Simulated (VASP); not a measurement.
# W3O (Ama2) in VASP: single point with PBEsol

Aim: the single point of W3O with PBEsol.

Program: VASP 6.6.1. These are calculated values, not measurements. Logs are shortened: lines on timing, memory, paths and dates and some standing lists are left out, and cuts for length are marked.

### Step 1. The cell of the first run

It takes space group Ama2 (No. 40, orthorhombic). Conventional cell: a = 4.831 Å, b = 6.833 Å, c = 6.833 Å, α = 90.00°, β = 90.00°, γ = 90.00°. Within 3.2 Å of W (site symmetry m) lie 10 W at 2.42 to 2.96 Å and 4 O at 2.69 to 2.73 Å. W (site symmetry 2) has 10 W at 2.42 to 2.96 Å and 4 O at 2.68 to 2.72 Å within 3.2 Å. W (site symmetry m) has 10 W at 2.42 to 2.96 Å and 4 O at 2.67 to 2.71 Å within 3.2 Å. Within 3.5 Å of O (site symmetry m) lie 12 W at 2.67 to 2.73 Å.

### Step 2. Single point, PBEsol (atoms displaced along a vibrational mode)

File INCAR:

```
  PREC = Accurate
  ENCUT = 520
  EDIFF = 1E-6
  ISMEAR = 0
  SIGMA = 0.15
  LREAL = False
  LASPH = True
  NELM = 60
  ALGO = Normal
  ISIF = 2
  LWAVE = False
  LCHARG = False
  GGA = PS
  NBANDS = 58
```

File KPOINTS:

```
Automatic mesh
0
Gamma
  8 8 8
```

File POSCAR:

```
W3O
1.0
    4.8313496660      0.0000000000      0.0000000000
    0.0000000000      4.8313496660      0.0000000000
    0.0000000000      0.0000000000      4.8313496660
W O
6 2
Direct
    0.4998794718      0.7500000000      0.0000000000
    0.0001205282      0.4998794718      0.7500000000
    0.2500000000      0.0001205282      0.5000000000
    0.4998794718      0.2500000000      0.0000000000
    0.0001205282      0.4998794718      0.2500000000
    0.7500000000      0.0001205282      0.5000000000
    0.4952433643      0.4952433643      0.5000000000
    0.0047566357      0.0047566357      0.0000000000
```

Potentials or basis: VASP PAW PBE potentials, release 64 (W_sv, O).

Launch:

```bash
cat potpaw_PBE.64/W_sv/POTCAR potpaw_PBE.64/O/POTCAR > POTCAR
mpirun -np 1 vasp_std > vasp.out
```

OUTCAR:

```text
PREC = Accurate
   ENCUT = 520
   EDIFF = 1E-6
   ISMEAR = 0
   LREAL = False
   LASPH = True
   NELM = 60
   ISIF = 2
   GGA = PS

 ion  position               nearest neighbor table
   1  0.500  0.750  0.000-   4 2.42   4 2.42   8 2.69   7 2.71   7 2.71   2 2.96   5 2.96   3 2.96
                             3 2.96   6 2.96   6 2.96   5 2.96   2 2.96
   2  0.000  0.500  0.750-   5 2.42   5 2.42   8 2.68   7 2.68   8 2.72   7 2.72   4 2.96   3 2.96
                             1 2.96   6 2.96   4 2.96   3 2.96   6 2.96   1 2.96
   3  0.250  0.000  0.500-   6 2.42   6 2.42   7 2.67   8 2.69   8 2.69   7 2.71   2 2.96   5 2.96
                             4 2.96   4 2.96   1 2.96   1 2.96   2 2.96   5 2.96
   4  0.500  0.250  0.000-   1 2.42   1 2.42   8 2.67   7 2.69   7 2.69   8 2.71   2 2.96   5 2.96
                             3 2.96   3 2.96   6 2.96   6 2.96   2 2.96   5 2.96
   5  0.000  0.500  0.250-   2 2.42   2 2.42   8 2.68   7 2.68   8 2.72   7 2.72   3 2.96   4 2.96
                             1 2.96   6 2.96   4 2.96   3 2.96   6 2.96   1 2.96
   6  0.750  0.000  0.500-   3 2.42   3 2.42   7 2.69   8 2.71   8 2.71   2 2.96   5 2.96   4 2.96
                             4 2.96   1 2.96   1 2.96   5 2.96   2 2.96
   7  0.495  0.495  0.500-   3 2.67   2 2.68   5 2.68   6 2.69   4 2.69   4 2.69   1 2.71   1 2.71
                             3 2.71   5 2.72   2 2.72
   8  0.005  0.005  0.000-   4 2.67   2 2.68   5 2.68   1 2.69   3 2.69   3 2.69   6 2.71   6 2.71
                             4 2.71   5 2.72   2 2.72

  LATTYP: Found a simple cubic cell.
 ALAT       =     4.8313496660

  Lattice vectors:

 A1 = (   4.8313496660,   0.0000000000,   0.0000000000)
 A2 = (   0.0000000000,   4.8313496660,   0.0000000000)
 A3 = (   0.0000000000,   0.0000000000,   4.8313496660)

Analysis of symmetry for initial positions (statically):
=====================================================================
 Subroutine PRICEL returns:
 Original cell was already a primitive cell.

 Routine SETGRP: Setting up the symmetry group for a
 simple cubic supercell.

 Subroutine GETGRP returns: Found  4 space group operations
 (whereof  2 operations were pure point group operations)
 out of a pool of 48 trial point group operations.

The static configuration has the point symmetry C_1h.
 The point group associated with its full space group is C_2v.

Analysis of symmetry for dynamics (positions and initial velocities):
=====================================================================
 Subroutine PRICEL returns:
 Original cell was already a primitive cell.

 Routine SETGRP: Setting up the symmetry group for a
[... 121 lines left out ...]
   EDIFFG = 0.1E-04   stopping-criterion for IOM
   NSW    =      0    number of steps for IOM
   IBRION =     -1    ionic relax: 0-MD 1-quasi-New 2-CG
   NFREE  =      0    steps in history (QN), initial steepest desc. (CG)
   ISIF   =      2    stress and relaxation
   ISYM   =      2    0-nonsym 1-usesym 2-fastsym
   POTIM  = 0.5000    time-step for ionic-motion
   TEBEG  =    0.0;   TEEND  =   0.0 temperature during run
   PSTRESS=    0.0 pullay stress
   NELECT =      96.0000    total number of electrons
   NUPDOWN=      -1.0000    fix difference up-down
   EMIN   =  10.00;   EMAX   =-10.00  energy-range for DOS
   EFERMI =   0.00;   METHOD = LEGACY
   ISMEAR =     0;   SIGMA  =   0.15  broadening in eV -4-tet -1-fermi 0-gaus
   EFERMI_NEDOS =   21; number of points for ismear=-14 and -15
   IALGO  =     38    algorithm
   IMIX   =      4    mixing-type and parameters
     AMIX     =   0.40;   BMIX     =  1.00
     AMIX_MAG =   1.60;   BMIX_MAG =  1.00
  volume/ion in A,a.u.               =      14.10        95.13
  Fermi-wavevector in a.u.,A,eV,Ry     =   1.551542  2.931989 32.753053  2.407281
  Thomas-Fermi vector in A             =   2.656046
   LORBIT       =      0    0 simple, 1 ext, 2 COOP (PROOUT), +10 PAW based schemes
   GGA     = PS    functional components
   LHFCALC =     F    Hartree Fock is set to
   AEXX    =    0.0000 exact exchange contribution
   IVDW    =     0    specifies the selected vdW correction
   LEPSILON=     F    determine dielectric tensor
   LRPA    =     F    only Hartree local field effects (RPA)
 non-spin polarized calculation
 Gauss-broadening in eV      SIGMA  =   0.15
  energy-cutoff  :      520.00
  volume of cell :      112.77
 maximum number of plane-waves:      3060
   NGX = 17   NGY = 17   NGZ = 17

 number of electron      95.9999970 magnetization

 Free energy of the ion-electron system (eV)
  ---------------------------------------------------
  ext. energy  EPLUGINS =         0.00000000
  ---------------------------------------------------
  free energy    TOTEN  =       -86.56177885 eV

  energy without entropy =      -86.48496950  energy(sigma->0) =      -86.52337418

 E-fermi :  10.0905     XC(G=0): -13.4048

 val. band max:       10.0900540771   @ k =  -0.1250   0.1250   0.0000
 cond. band min:      10.0905859129   @ k =   0.0000   0.1250   0.1250
 fundamental gap:      0.0005318358
 Fermi energy:        10.0904837051

 k-point     1 :       0.0000    0.0000    0.0000
  band No.  band energies     occupation
      1     -64.1032      2.00000
      2     -64.0371      2.00000
      3     -64.0371      2.00000
      4     -63.8012      2.00000
      5     -63.8010      2.00000
      6     -63.8010      2.00000
[... 1453 lines left out ...]
     57      13.0096      0.00000
     58      13.5545      0.00000

 [... further k-points ...]
[... 5 lines left out ...]
  --------------------------------------------------------------------------------------
  -------------------------------------------------------------------------------------
  Total        0.7081173      0.7081173      0.7263737      0.0066699      0.0000000      0.0000000
  in kB       10.0602864     10.0602864     10.3196575      0.0947595      0.0000000      0.0000000
  external PRESSURE =      10.1467435 kB  Pullay stress =       0.0000000 kB

 VOLUME and BASIS-vectors are now :
 -----------------------------------------------------------------------------
  energy-cutoff  :      520.00
  volume of cell :      112.77
      direct lattice vectors                 reciprocal lattice vectors
     4.831349666  0.000000000  0.000000000     0.206981500  0.000000000  0.000000000
     0.000000000  4.831349666  0.000000000     0.000000000  0.206981500  0.000000000
     0.000000000  0.000000000  4.831349666     0.000000000  0.000000000  0.206981500

 POSITION                                       TOTAL-FORCE (eV/Angst)
 -----------------------------------------------------------------------------------
      2.41509      3.62351      0.00000        -0.030949     -0.001113     -0.000000
      0.00058      2.41509      3.62351         0.032547     -0.032547     -0.000000
      1.20784      0.00058      2.41567        -0.001018      0.034223     -0.000000
      2.41509      1.20784      0.00000        -0.034223      0.001018     -0.000000
      0.00058      2.41509      1.20784         0.032547     -0.032547      0.000000
      3.62351      0.00058      2.41567         0.001113      0.030949     -0.000000
      2.39269      2.39269      2.41567        -0.115765     -0.115746     -0.000000
      0.02298      0.02298      0.00000         0.115746      0.115765     -0.000000
 -----------------------------------------------------------------------------------
    total drift:                               -0.000018      0.000018     -0.000000

  FREE ENERGIE OF THE ION-ELECTRON SYSTEM (eV)
  ---------------------------------------------------
  free  energy   TOTEN  =       -86.5617788539 eV

  energy  without entropy=      -86.4849695013  energy(sigma->0) =      -86.52337418
```

OSZICAR:

```text
N       E                     dE             d eps       ncg     rms          rms(c)
DAV:   1     0.132749767030E+04    0.13275E+04   -0.54685E+04 12188   0.193E+03
DAV:   2     0.157874352736E+02   -0.13117E+04   -0.12734E+04 12496   0.621E+02
DAV:   3    -0.859081265890E+02   -0.10170E+03   -0.95615E+02 14354   0.156E+02
DAV:   4    -0.908306627728E+02   -0.49225E+01   -0.46312E+01 14828   0.295E+01
DAV:   5    -0.909682328277E+02   -0.13757E+00   -0.13641E+00 14778   0.464E+00    0.494E+01
DAV:   6    -0.884820386396E+02    0.24862E+01   -0.14712E+01 15504   0.205E+01    0.227E+01
DAV:   7    -0.878931575124E+02    0.58888E+00   -0.11379E+01 16404   0.136E+01    0.133E+01
DAV:   8    -0.865374078671E+02    0.13557E+01   -0.38481E+00 15696   0.885E+00    0.113E+00
DAV:   9    -0.865784546394E+02   -0.41047E-01   -0.61208E-01 14158   0.286E+00    0.151E+00
DAV:  10    -0.865652901378E+02    0.13165E-01   -0.23657E-02 14522   0.940E-01    0.764E-01
DAV:  11    -0.865620949745E+02    0.31952E-02   -0.12741E-02 14178   0.575E-01    0.282E-01
DAV:  12    -0.865618291878E+02    0.26579E-03   -0.14747E-03 15118   0.280E-01    0.126E-01
DAV:  13    -0.865617864623E+02    0.42726E-04   -0.15263E-04 14944   0.717E-02    0.375E-02
DAV:  14    -0.865617790557E+02    0.74066E-05   -0.35158E-05 14812   0.353E-02    0.703E-03
DAV:  15    -0.865617788539E+02    0.20184E-06   -0.51523E-06 11862   0.145E-02
   1 F= -.86561779E+02 E0= -.86523374E+02  d E =-.768094E-01
```

stdout:

```text
POSCAR found type information on POSCAR W O
 POSCAR found :  2 types and       8 ions
 scaLAPACK will be used
 -----------------------------------------------------------------------------
|                                                                             |
|                                                                             |
|     You enforced a specific xc type in the INCAR file but a different       |
|     I HOPE YOU KNOW WHAT YOU ARE DOING!                                     |
|                                                                             |
 -----------------------------------------------------------------------------

 LDA part: xc-table for (Slater+PW92), standard interpolation
 POSCAR, INCAR and KPOINTS ok, starting setup
 FFT: planning ... GRIDC
 FFT: planning ... GRID_SOFT
 FFT: planning ... GRID
 WAVECAR not read
 entering main loop
```

It took 8.9 min on 1 thread of Intel Xeon 8259CL, shared host; peak memory 0.55 GiB.

What came out:

| Quantity | Value |
| --- | --- |
| Free energy | -86.5618 eV |
| Pressure | 1.0 GPa |
| Largest force | 0.164 eV/Å |
| Band gap on the k mesh | zero (bands 48 and 49 overlap by 0.95 eV) |

Forces in eV/Å, atoms in the order of the input:
```
W   -0.031 -0.001  0.000
W    0.033 -0.033  0.000
W   -0.001  0.034  0.000
W   -0.034  0.001  0.000
W    0.033 -0.033  0.000
W    0.001  0.031  0.000
O   -0.116 -0.116  0.000
O    0.116  0.116  0.000
```

Caveat: the cell differs from its parent crystal (atoms displaced along a vibrational mode); the PAW data sets were made with another functional, which shifts forces and pressure a little; spin-orbit coupling is left out, which moves the levels of the heavy elements.
